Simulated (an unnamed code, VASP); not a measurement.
# One calculation of In3B2H3, two programs

```xyz
8
Lattice="6.1844 0.0000 0.0000 -3.0922 5.3558 0.0000 0.0000 0.0000 4.0890" Properties=species:S:1:pos:R:3 pbc="T T T"
In    3.0922    0.0000    2.0445
In   -1.5461    2.6779    2.0445
In    1.5461    2.6779    2.0445
B     0.0000    3.5706    2.0445
B     3.0922    1.7853    2.0445
H     3.0922    0.0000    0.0000
H    -1.5461    2.6779    0.0000
H     1.5461    2.6779    0.0000
```

Alike in both runs: task relaxation of cell and atoms; functional PBE; k mesh 2 × 2 × 3; occupations gaussian, width 0.15 eV; no spin polarisation.

|  | VASP | unnamed code |
| --- | --- | --- |
| version | VASP 6.6.1 | unnamed code |
| potentials or method | VASP PAW PBE potentials, release 64 (In_d, B, H) | scalar-relativistic, plane waves, PAW |
| plane-wave cutoff (eV) | 500 | 420 |
| valence electrons in the cell | 48 | 48 |

The unnamed code gave:

| Item | Value |
| --- | --- |
| gap on the k mesh at the Fermi level, each at its own relaxed structure (eV) | none |
| relaxed volume (Å³/atom) | 25.93 |
| relaxed length of the cell vector where the two differ most in proportion (Å) | 7.805 |

Estimate VASP's values.

gap on the k mesh at the Fermi level, each at its own relaxed structure (eV): none; relaxed volume (Å³/atom): 25.44; relaxed length of the cell vector where the two differ most in proportion (Å): 7.740.

A gap of «none» marks a metal or a gap that the smearing closes.

The k mesh is coarse, so the values compare programs but aren't converged. Noted on VASP's run: the volume moved by over 15 %.

Time and hardware:

|  | VASP | unnamed code |
| --- | --- | --- |
| wall time | not given | 35 s |
| run on | 1 core | 1 thread |
| processor | Intel Xeon 8259CL | Intel Xeon at 2.7 GHz |
| launch command | `mpirun -np 1 vasp_std > vasp.out` | `dft run input.yaml --threads 1 --pin off --max-ram 2560MiB --backend cpu --events-out ev --progress --plain --runs-dir out` |

Each time is that of a single run on a host shared with other jobs, which can slow it. The unnamed code's time covers its whole relaxation, of 12 steps. The unnamed code was a development build. These times show the scale of the cost.
